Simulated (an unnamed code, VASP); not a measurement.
**One calculation of GaN, two programs**

```
Ga N
1.0
     4.50700    0.00000    0.00000
     0.00000   -4.50700    0.00000
     0.00000    0.00000   -4.50700
Ga N
4 4
Direct
  0.00000 0.50000 0.38019
  0.50000 0.00000 0.50000
  0.50000 0.50000 0.00000
  0.00000 0.00000 0.00000
  0.75000 0.75000 0.75000
  0.25000 0.25000 0.75000
  0.25000 0.75000 0.25000
  0.75000 0.25000 0.25000
```

Alike in both runs: task single point; functional r2SCAN; k mesh 6 × 6 × 6; occupations gaussian, width 0.05 eV; no spin polarisation.

```csv
,VASP,unnamed code
version,VASP 6.6.1,unnamed code
potentials or method,"VASP PAW PBE potentials, release 64 (Ga_d, N), cutoff 520 eV","scalar-relativistic, plane waves, PAW"
valence electrons in the cell,72,72
```

VASP gave:

* gap on the k mesh at the Fermi level (eV): 1.34
* least direct gap on the mesh (eV): 1.34
* pressure (GPa): 7.8
* traceless stress, the component that is largest in VASP (GPa): -9.63
* rms of the force components (eV/Å): 2.147

Q: Estimate the unnamed code's values.

A: gap on the k mesh at the Fermi level (eV): 1.36; least direct gap on the mesh (eV): 1.36; pressure (GPa): 6.8; traceless stress, the component that is largest in VASP (GPa): -9.29; rms of the force components (eV/Å): 2.113.

VASP's potentials were made for PBE, not for r2SCAN. Atom by atom the forces differ by 0.037 eV/Å (rms over components). With one functional, cell and mesh, what is left measures potentials, basis and numerics.

How long it took:

|  | VASP | unnamed code |
| --- | --- | --- |
| wall time | not given | 16 s |
| run on | 1 core | 2 threads |
| processor | Intel Xeon 6975P-C (Granite Rapids) | Intel Xeon Platinum 8488C (Sapphire Rapids) |
| launch command | `mpirun -np 1 vasp_std > vasp.out` | `dft run input.yaml --threads 2 --pin off --max-ram 5120MiB --backend cpu --events-out ev --progress --plain --runs-dir out` |

Each run was timed once on a host shared with other jobs, which can slow it. A run may also have computed things that aren't shown. The unnamed code was a development build. These times show the scale of the cost.
